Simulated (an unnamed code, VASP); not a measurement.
## Two plane-wave programs on Sn2Ir

INCAR

```
SYSTEM = Sn2Ir
PREC     = Accurate       ! precision mode
ENCUT    = 520            ! plane-wave cutoff, eV
EDIFF    = 1E-8           ! SCF threshold, eV
ISMEAR   = -1             ! smearing method
SIGMA    = 0.03           ! smearing width, eV
LREAL    = .False.        ! projectors in reciprocal space
LASPH    = .True.         ! aspherical terms in the spheres
NELM     = 80             ! most SCF steps
ALGO     = Normal         ! electronic algorithm
ISIF     = 2              ! what is computed and relaxed
LWAVE    = .False.        ! write WAVECAR
LCHARG   = .False.        ! write CHGCAR
GGA      = CA             ! functional
LEFG     = .True.       
NBANDS   = 26             ! bands
```

The input KPOINTS:

```
regular mesh
0
Gamma
  10 10 10
  0 0 0
```

The input POSCAR:

```
Sn2Ir
1.0
    0.0000000000      3.2323800000      3.1690000000
    3.2323800000      0.0000000000      3.1690000000
    3.2323800000      3.2323800000      0.0000000000
Sn Ir
2 1
Direct
    0.2500000000      0.2500000000      0.2500000000
    0.7500000000      0.7500000000      0.7500000000
    0.0000000000      0.0000000000      0.0000000000
```

Input for the unnamed code:

```yaml
crystal:
  lattice:
    - [0.0, 3.23238, 3.169]
    - [3.23238, 0.0, 3.169]
    - [3.23238, 3.23238, 0.0]
  atoms:
    - { symbol: Sn, position: [0.25, 0.25, 0.25] }
    - { symbol: Sn, position: [0.75, 0.75, 0.75] }
    - { symbol: Ir, position: [0.0, 0.0, 0.0] }
kpoints:
  mp_grid: { grid: [10, 10, 10] }
scf:
  occupations: { method: fermi_dirac, width: 0.03 }
hamiltonian:
  xc: lda
  pseudopotentials: { kind: paw }
output:
  forces: true
  stress: true
  eigenvalues: true
  efg: { contact_densities: true }
```

Change from the starting cell: equal xx and yy strain of +2 %, PAW files.

Alike in both runs: task electric field gradients; functional LDA; k mesh 10 × 10 × 10; occupations fermi-dirac, width 0.03 eV; no spin polarisation.

|  | VASP | unnamed code |
| --- | --- | --- |
| version | VASP 6.6.1 | unnamed code |
| potentials or method | VASP PAW LDA potentials, release 64 (Sn_d, Ir) | PAW with the unnamed code's default frozen-core files, scalar-relativistic |
| plane-wave cutoff (eV) | 520 | 420 |
| valence electrons in the cell | 37 | 45 |

```tsv
	VASP	unnamed code	unnamed code less VASP
pressure (GPa)	-6.3	-6.6	-0.23
traceless stress, the component that is largest in VASP (GPa)	1.02	1.03	+0.008
size of Vzz on the site where it differs most (V/Å²)	11.2	2.8	-8.44
```

LDA's correlation is that of Perdew and Zunger in VASP and of Perdew and Wang (1992) in the unnamed code. VASP's potentials hold 37 valence electrons a cell and the unnamed code's 45, so a difference there can come from the potentials and not from the codes.

Neither program's run includes spin-orbit coupling.

Time and hardware:

|  | unnamed code | VASP |
| --- | --- | --- |
| wall time | 11 s | not given |
| run on | 1 thread | 1 core |
| processor | Arm Neoverse V1 | Intel Xeon Platinum 8559C (Emerald Rapids) |
| launch command | `dft run input.yaml --threads 1 --pin off --max-ram 4096MiB --backend cpu --events-out ev --progress --plain --runs-dir out` | `mpirun -np 1 vasp_std > vasp.out` |

Each run was timed once on a host shared with other jobs, which can slow it. A run may also have computed things that aren't shown. The unnamed code was a development build. These times show the scale of the cost.
